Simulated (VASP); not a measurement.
# Ho3O (Fm-3m) in VASP: further runs

Ho3O is run at these levels: PBE; tasks: single point, relaxation of cell and atoms.

Everything below comes from runs of VASP 6.6.1. Logs are shortened: lines on timing, memory, paths and dates and some standing lists are left out, and cuts for length are marked.

## Step 1: The cell of the first run

It takes space group Fm-3m (No. 225, cubic). The conventional cell has a = 7.755 Å, b = 7.755 Å, c = 7.755 Å, α = 90.00°, β = 90.00°, γ = 90.00°. Ho (site symmetry 4mm) has 4 Ho at 1.84 Å within 2.4 Å. Within 3.7 Å of O (site symmetry -43m) lie 12 Ho at 2.82 Å.

The cell was generated, and may not be a known phase.

## Step 2: Single point, PBE

File INCAR:

```
PREC = Accurate
ENCUT = 600
EDIFF = 1E-6
ISMEAR = 0
SIGMA = 0.1
LREAL = False
LASPH = True
NELM = 200
ALGO = Normal
ISIF = 2
LWAVE = False
LCHARG = False
GGA = PE
NBANDS = 43
GGA_COMPAT = False
LMAXMIX = 6
```

File KPOINTS:

```
Automatic mesh
0
Gamma
  4 4 4
```

File POSCAR:

```
Ho3O
1.0
    0.0000000000      3.8776978400      3.8776978400
    3.8776978400      0.0000000000      3.8776978400
    3.8776978400      3.8776978400      0.0000000000
Ho O
6 2
Direct
    0.8322928000      0.1677072000      0.1677072000
    0.1677072000      0.8322928000      0.8322928000
    0.1677072000      0.8322928000      0.1677072000
    0.8322928000      0.1677072000      0.8322928000
    0.1677072000      0.1677072000      0.8322928000
    0.8322928000      0.8322928000      0.1677072000
    0.2500000000      0.2500000000      0.2500000000
    0.7500000000      0.7500000000      0.7500000000
```

Potentials or basis: VASP PAW PBE potentials, release 64 (Ho_3, O), 4f in core.

The run is started by

```
$ cat potpaw_PBE.64/Ho_3/POTCAR potpaw_PBE.64/O/POTCAR > POTCAR
$ mpirun -np 1 vasp_std > vasp.out
```

OUTCAR:

```text
PREC = Accurate
   ENCUT = 600
   EDIFF = 1E-6
   ISMEAR = 0
   LREAL = False
   LASPH = True
   NELM = 200
   ISIF = 2
   GGA = PE

 ion  position               nearest neighbor table
   1  0.832  0.168  0.168-   3 1.84   4 1.84   5 1.84   6 1.84   2 2.60   8 2.82   8 2.82   7 2.82
                             7 2.82   6 3.64   3 3.64   5 3.64   4 3.64
   2  0.168  0.832  0.832-   3 1.84   4 1.84   5 1.84   6 1.84   1 2.60   8 2.82   8 2.82   7 2.82
                             7 2.82   3 3.64   6 3.64   5 3.64   4 3.64
   3  0.168  0.832  0.168-   1 1.84   2 1.84   5 1.84   6 1.84   4 2.60   8 2.82   8 2.82   7 2.82
                             7 2.82   2 3.64   6 3.64   5 3.64   1 3.64
   4  0.832  0.168  0.832-   1 1.84   2 1.84   5 1.84   6 1.84   3 2.60   8 2.82   8 2.82   7 2.82
                             7 2.82   6 3.64   2 3.64   5 3.64   1 3.64
   5  0.168  0.168  0.832-   1 1.84   2 1.84   3 1.84   4 1.84   6 2.60   8 2.82   8 2.82   7 2.82
                             7 2.82   3 3.64   1 3.64   2 3.64   4 3.64
   6  0.832  0.832  0.168-   1 1.84   2 1.84   3 1.84   4 1.84   5 2.60   8 2.82   8 2.82   7 2.82
                             7 2.82   4 3.64   2 3.64   3 3.64   1 3.64
   7  0.250  0.250  0.250-   1 2.82   4 2.82   6 2.82   2 2.82   3 2.82   6 2.82   2 2.82   4 2.82
                             5 2.82   1 2.82   3 2.82   5 2.82
   8  0.750  0.750  0.750-   2 2.82   4 2.82   6 2.82   1 2.82   3 2.82   6 2.82   1 2.82   4 2.82
                             5 2.82   2 2.82   3 2.82   5 2.82

 -----------------------------------------------------------------------------
|                                                                             |
|           W    W    AA    RRRRR   N    N  II  N    N   GGGG   !!!           |
|           W    W   A  A   R    R  NN   N  II  NN   N  G    G  !!!           |
|           W    W  A    A  R    R  N N  N  II  N N  N  G       !!!           |
|           W WW W  AAAAAA  RRRRR   N  N N  II  N  N N  G  GGG   !            |
|           WW  WW  A    A  R   R   N   NN  II  N   NN  G    G                |
|           W    W  A    A  R    R  N    N  II  N    N   GGGG   !!!           |
|                                                                             |
|     The distance between some ions is very small. Please check the          |
|     nearest-neighbor list in the OUTCAR file.                               |
|     I HOPE YOU KNOW WHAT YOU ARE DOING!                                     |
|                                                                             |
 -----------------------------------------------------------------------------

  LATTYP: Found a face centered cubic cell.
 ALAT       =     7.7553956800

  Lattice vectors:

 A1 = (   0.0000000000,   3.8776978400,   3.8776978400)
 A2 = (   3.8776978400,   0.0000000000,   3.8776978400)
[... 137 lines left out ...]
   EFERMI =   0.00;   METHOD = LEGACY
   ISMEAR =     0;   SIGMA  =   0.10  broadening in eV -4-tet -1-fermi 0-gaus
   EFERMI_NEDOS =   21; number of points for ismear=-14 and -15
   IALGO  =     38    algorithm
   IMIX   =      4    mixing-type and parameters
     AMIX     =   0.40;   BMIX     =  1.00
     AMIX_MAG =   1.60;   BMIX_MAG =  1.00
  volume/ion in A,a.u.               =      14.58        98.37
  Fermi-wavevector in a.u.,A,eV,Ry     =   1.354167  2.559004 24.949927  1.833768
  Thomas-Fermi vector in A             =   2.481361
   LORBIT       =      0    0 simple, 1 ext, 2 COOP (PROOUT), +10 PAW based schemes
   GGA     = PE    functional components
   LHFCALC =     F    Hartree Fock is set to
   AEXX    =    0.0000 exact exchange contribution
   IVDW    =     0    specifies the selected vdW correction
   LEPSILON=     F    determine dielectric tensor
   LRPA    =     F    only Hartree local field effects (RPA)
 non-spin polarized calculation
 Gauss-broadening in eV      SIGMA  =   0.10
  energy-cutoff  :      600.00
  volume of cell :      116.61
 maximum number of plane-waves:      3897
 NGX is ok and might be reduce to    48

 number of electron      66.0000000 magnetization

 Free energy of the ion-electron system (eV)
  ---------------------------------------------------
  ext. energy  EPLUGINS =         0.00000000
  ---------------------------------------------------
  free energy    TOTEN  =        91.45993943 eV

  energy without entropy =       91.51656100  energy(sigma->0) =       91.48825021

 E-fermi :   4.8403     XC(G=0): -11.7375

 val. band max:        4.7544535996   @ k =   0.5000   0.2500   0.0000
 cond. band min:       4.8431409184   @ k =   0.5000   0.5000   0.0000
 fundamental gap:      0.0886873188
 Fermi energy:         4.8402741689

 k-point     1 :       0.0000    0.0000    0.0000
  band No.  band energies     occupation
      1     -32.7320      2.00000
      2     -27.6649      2.00000
      3     -27.6649      2.00000
      4     -27.6649      2.00000
      5     -27.2018      2.00000
      6     -27.2018      2.00000
[... 357 lines left out ...]
     42       9.9562      0.00000
     43      10.2186      0.00000

------------------------ aborting loop because EDIFF is reached ----------------------------------------

  FORCE on cell =-STRESS in cart. coord.  units (eV):
  Direction    XX          YY          ZZ          XY          YZ          ZX
  --------------------------------------------------------------------------------------
  -------------------------------------------------------------------------------------
  Total      293.5530535    293.5530535    293.5530535      0.0000000      0.0000000      0.0000000
  in kB     4033.1585465   4033.1585465   4033.1585465      0.0000000      0.0000000      0.0000000
  external PRESSURE =    4033.1585465 kB  Pullay stress =       0.0000000 kB

 VOLUME and BASIS-vectors are now :
 -----------------------------------------------------------------------------
  energy-cutoff  :      600.00
  volume of cell :      116.61
      direct lattice vectors                 reciprocal lattice vectors
     0.000000000  3.877697840  3.877697840    -0.128942486  0.128942486  0.128942486
     3.877697840  0.000000000  3.877697840     0.128942486 -0.128942486  0.128942486
     3.877697840  3.877697840  0.000000000     0.128942486  0.128942486 -0.128942486

 POSITION                                       TOTAL-FORCE (eV/Angst)
 -----------------------------------------------------------------------------------
      1.30064      3.87770      3.87770       116.311366     -0.000000      0.000000
      6.45476      3.87770      3.87770      -116.311366     -0.000000      0.000000
      3.87770      1.30064      3.87770        -0.000000    116.311366      0.000000
      3.87770      6.45476      3.87770        -0.000000   -116.311366      0.000000
      3.87770      3.87770      1.30064        -0.000000     -0.000000    116.311366
      3.87770      3.87770      6.45476        -0.000000     -0.000000   -116.311366
      1.93885      1.93885      1.93885        -0.000000     -0.000000      0.000000
      5.81655      5.81655      5.81655        -0.000000     -0.000000      0.000000
 -----------------------------------------------------------------------------------
    total drift:                                0.000000     -0.000000     -0.000000

  FREE ENERGIE OF THE ION-ELECTRON SYSTEM (eV)
  ---------------------------------------------------
  free  energy   TOTEN  =        91.4599394275 eV

  energy  without entropy=       91.5165609972  energy(sigma->0) =       91.48825021
```

OSZICAR:

```text
N       E                     dE             d eps       ncg     rms          rms(c)
DAV:   1     0.134014218552E+04    0.13401E+04   -0.26231E+04   744   0.184E+03
DAV:   2     0.260276494209E+03   -0.10799E+04   -0.10441E+04   760   0.937E+02
DAV:   3     0.908200767429E+02   -0.16946E+03   -0.15865E+03  1014   0.418E+02
DAV:   4     0.664674966715E+02   -0.24353E+02   -0.22182E+02  1168   0.112E+02
DAV:   5     0.639941493637E+02   -0.24733E+01   -0.23460E+01  1200   0.355E+01    0.205E+02
DAV:   6     0.899808762441E+02    0.25987E+02   -0.10881E+02  1280   0.125E+02    0.730E+01
DAV:   7     0.891029748195E+02   -0.87790E+00   -0.62274E+01  1208   0.567E+01    0.347E+01
DAV:   8     0.912616058404E+02    0.21586E+01   -0.14186E+01  1192   0.256E+01    0.140E+01
DAV:   9     0.914773306596E+02    0.21572E+00   -0.20016E+00  1256   0.201E+01    0.676E+00
DAV:  10     0.914621933043E+02   -0.15137E-01   -0.29306E-01  1112   0.420E+00    0.283E+00
DAV:  11     0.914592426478E+02   -0.29507E-02   -0.39926E-02  1160   0.139E+00    0.761E-01
DAV:  12     0.914598678346E+02    0.62519E-03   -0.70679E-03  1288   0.106E+00    0.188E-01
DAV:  13     0.914599171532E+02    0.49319E-04   -0.71686E-04  1120   0.231E-01    0.735E-02
DAV:  14     0.914599377595E+02    0.20606E-04   -0.11894E-04  1256   0.847E-02    0.197E-02
DAV:  15     0.914599387232E+02    0.96368E-06   -0.43587E-05  1296   0.559E-02    0.146E-02
DAV:  16     0.914599394275E+02    0.70435E-06   -0.43844E-06   840   0.304E-02
   1 F= 0.91459939E+02 E0= 0.91488250E+02  d E =-.566216E-01
```

Run time: 56 s. Hardware: 1 thread of AMD EPYC 9R45 (Zen 5), shared host; peak memory 0.3 GiB.

What came out:

* Free energy: 91.4599 eV
* Pressure: 403.3 GPa
* Largest force: 116.311 eV/Å
* Band gap on the k mesh: zero (bands 33 and 34 overlap by 0.30 eV)

Forces on the atoms (eV/Å):
```
Ho   116.311    0.000    0.000
Ho  -116.311    0.000    0.000
Ho     0.000  116.311    0.000
Ho     0.000 -116.311    0.000
Ho     0.000    0.000  116.311
Ho     0.000    0.000 -116.311
O      0.000    0.000    0.000
O      0.000    0.000    0.000
```

Levels at points of the mesh, in eV from the Fermi level:
| k point | band 29 | band 30 | band 31 | band 32 | band 33 | band 34 | band 35 | band 36 | band 37 | band 38 |
| --- | --- | --- | --- | --- | --- | --- | --- | --- | --- | --- |
| (0.00, 0.00, 0.00) | -2.07 | -2.07 | -0.18 | -0.18 | -0.18 | 0.47 | 0.97 | 0.97 | 0.97 | 4.57 |
| (0.50, 0.00, 0.00) | -1.14 | -0.82 | -0.82 | -0.80 | 0.03 | 0.03 | 2.79 | 2.79 | 3.13 | 3.66 |
| (0.50, 0.50, 0.00) | -1.26 | 0.00 | 0.00 | 0.02 | 0.12 | 0.98 | 0.98 | 1.83 | 2.15 | 3.21 |

Caveat: atoms lie so close that the PAW spheres overlap strongly, which falsifies energies and pressures; the cell stands under pressure; spin-orbit coupling is left out, which moves the levels of the heavy elements; the 4f electrons are frozen in the core, so they carry no moment and show no levels; the run has no spin polarisation; forces of over 1 eV/Å act on the atoms, so gaps and moduli don't describe the material at rest.

## Step 3: Relaxation of cell and atoms, PBE

File INCAR:

```
SYSTEM = Ho3O
  PREC = Accurate
  ENCUT = 600
  EDIFF = 1E-7
  ISMEAR = 0
  SIGMA = 0.1
  LREAL = .False.
  LASPH = .True.
  NELM = 200
  ALGO = Normal
  ISIF = 3
  LWAVE = .False.
  LCHARG = .False.
  GGA = PE
  IBRION = 2
  NSW = 90
  EDIFFG = -0.04
  GGA_COMPAT = .False.
  NELMIN = 4
  LMAXMIX = 6
```

File KPOINTS:

```
regular mesh
0
Gamma
  4 4 4
  0 0 0
```

POSCAR is that of step 2.

Potentials or basis: VASP PAW PBE potentials, release 64 (Ho_3, O), 4f in core.

The run is started by

```
$ cat potpaw_PBE.64/Ho_3/POTCAR potpaw_PBE.64/O/POTCAR > POTCAR
$ mpirun -np 1 vasp_std > vasp.out
```

It took 27 min on 1 thread of AMD EPYC 9R45 (Zen 5), shared host; peak memory 0.33 GiB.

The run converged. Its results:

| Quantity | Value |
| --- | --- |
| Free energy | -35.9304 eV |
| Relaxed volume | 23.75 Å³/atom |
| Relaxed cell | a = 6.453 Å, b = 6.453 Å, c = 6.453 Å, α = 60.00°, β = 60.00°, γ = 60.00° |
| Space group after relaxing (to 0.1 Å) | Pm-3m (No. 221) |
| Pressure after relaxing | 0.2 GPa |
| Largest force after relaxing | 0.015 eV/Å |
| Band gap on the k mesh | zero (bands 33 and 34 overlap by 1.28 eV) |

Forces in eV/Å, atoms in the order of the input:
```
Ho   0.015  0.000  0.000
Ho  -0.015  0.000  0.000
Ho   0.000  0.015  0.000
Ho   0.000 -0.015  0.000
Ho   0.000  0.000  0.015
Ho   0.000  0.000 -0.015
O    0.000  0.000  0.000
O    0.000  0.000  0.000
```

Final structure:
```yaml
crystal:
  lattice:
    - [0.00000, 4.56317, 4.56317]
    - [4.56317, 0.00000, 4.56317]
    - [4.56317, 4.56317, 0.00000]
  atoms:
    - { symbol: Ho, position: [0.25009, 0.74991, 0.74991] }
    - { symbol: Ho, position: [0.74991, 0.25009, 0.25009] }
    - { symbol: Ho, position: [0.74991, 0.25009, 0.74991] }
    - { symbol: Ho, position: [0.25009, 0.74991, 0.25009] }
    - { symbol: Ho, position: [0.74991, 0.74991, 0.25009] }
    - { symbol: Ho, position: [0.25009, 0.25009, 0.74991] }
    - { symbol: O, position: [0.25000, 0.25000, 0.25000] }
    - { symbol: O, position: [0.75000, 0.75000, 0.75000] }
```

Levels at points of the mesh, in eV from the Fermi level:
| k point | band 29 | band 30 | band 31 | band 32 | band 33 | band 34 | band 35 | band 36 | band 37 | band 38 |
| --- | --- | --- | --- | --- | --- | --- | --- | --- | --- | --- |
| (0.00, 0.00, 0.00) | -1.84 | -1.84 | -1.70 | -1.13 | -1.13 | -0.72 | -0.72 | -0.72 | -0.33 | 1.73 |
| (0.50, 0.00, 0.00) | -0.30 | -0.30 | -0.30 | -0.30 | -0.10 | -0.10 | 0.29 | 0.29 | 1.04 | 1.04 |
| (0.50, 0.50, 0.00) | -0.73 | -0.26 | -0.26 | -0.25 | 0.39 | 0.53 | 0.72 | 1.31 | 1.61 | 1.61 |

Caveat: the volume moved by over 15 % at a fixed basis, so the end points are rough; spin-orbit coupling is left out, which moves the levels of the heavy elements; the 4f electrons are frozen in the core, so they carry no moment and show no levels; the run has no spin polarisation.

The gap in the log of VASP goes by the Fermi energy; the results here count the filled bands.